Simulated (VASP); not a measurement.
MgTe, 12 atoms in the cell. The cell holds a slab with vacuum, 12 atoms: a = 4.610 Å, b = 7.497 Å, c = 31.809 Å, α = 90.00°, β = 90.00°, γ = 90.00°. 

* Program: VASP 6.6.1
* Task: single point
* Functional: PBE
* Potentials or basis: VASP PAW PBE potentials, release 64 (Mg, Te)
* Cutoff: 520 eV
* k mesh: 6 × 4 × 1
* Occupations: gaussian, width 0.03 eV
* Spin: no spin polarisation
* Dipole correction: yes
* Further INCAR settings: ALGO = Normal; EDIFF = 1e-06; NBANDS = 36; NELMDL = -8

Potentials or basis: VASP PAW PBE potentials, release 64 (Mg, Te).

The run is started by

```sh
$ cat potpaw_PBE.64/Mg/POTCAR potpaw_PBE.64/Te/POTCAR > POTCAR
$ mpirun -np 1 vasp_std > vasp.out
```

Hardware: 1 thread of Oxide Virtual Turin-like Processor (shared host).

**Question.** Estimate the wall time of this run.

**Answer.** Run time: 21 min on 1 thread of Oxide Virtual Turin-like Processor, with other jobs on the host, peak memory 1.1 GiB. Counts: scf iterations 28, k points 12.
